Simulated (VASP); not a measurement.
Set up this calculation in VASP 6.6.1, as the native input.

* Task: single point
* Functional: HSE06
* Potentials or basis: VASP PAW PBE potentials, release 64 (Pb_d, S)
* Cutoff: 520 eV
* k mesh: 5 × 5 × 5
* Occupations: gaussian, width 0.01 eV
* Spin: no spin polarisation
* Dipole correction: no
* Grid for exact exchange (PRECFOCK): Normal
* Further INCAR settings: ALGO = Normal; EDIFF = 1e-06; NBANDS = 17
* Share of exact exchange: 0.25
* Screening parameter: 0.2079 1/Å

The system is PbS.

```
Pb S
1.0
     0.00000    2.98723    2.98723
     2.98723    0.00000    2.98723
     2.98723    2.98723    0.00000
Pb S
1 1
Cartesian
  0.0000 0.0000 0.0000
  2.9872 2.9872 2.9872
```

The input as run:

POSCAR

```
PbS
1.0
    0.0000000000      2.9872327164      2.9872327164
    2.9872327164      0.0000000000      2.9872327164
    2.9872327164      2.9872327164      0.0000000000
Pb S
1 1
Direct
    0.0000000000      0.0000000000      0.0000000000
    0.5000000000      0.5000000000      0.5000000000
```

INCAR.step1

```
SYSTEM = PbS
PREC = Accurate ; ENCUT = 520
EDIFF = 1E-5 ; ISMEAR = 0
SIGMA = 0.01 ; LREAL = .FALSE.
LASPH = .TRUE. ; NELM = 80
ALGO = Normal ; ISIF = 2
LWAVE = .TRUE. ; LCHARG = .FALSE.
GGA = PE ; NBANDS = 17
```

INCAR.step2

```
SYSTEM = PbS
PREC = Accurate ; ENCUT = 520
EDIFF = 1E-6 ; ISMEAR = 0
SIGMA = 0.01 ; LREAL = .FALSE.
LASPH = .TRUE. ; NELM = 80
ALGO = Normal ; ISIF = 2
LWAVE = .FALSE. ; LCHARG = .FALSE.
GGA = PE ; LHFCALC = .TRUE.
HFSCREEN = 0.2079 ; PRECFOCK = Normal
ISTART = 1 ; NBANDS = 17
```

KPOINTS

```
Automatic mesh
0
G
  5 5 5
  0 0 0
```

Potentials or basis: VASP PAW PBE potentials, release 64 (Pb_d, S).

Launch:

```sh
$ cat potpaw_PBE.64/Pb_d/POTCAR potpaw_PBE.64/S/POTCAR > POTCAR
$ cp INCAR.step1 INCAR
$ mpirun -np 1 vasp_std > vasp.out
$ cp INCAR.step2 INCAR
$ mpirun -np 1 vasp_std > vasp.out
```

It gave:

| Item | Value |
| --- | --- |
| Pressure | -0.4 GPa |

Caveat: the PAW data sets were made with another functional, which shifts forces and pressure a little.

Wall time 7.8 min on 1 thread of Intel(R) Xeon(R) 6975P-C (Granite Rapids), with other jobs on the host, peak memory 0.29 GiB.
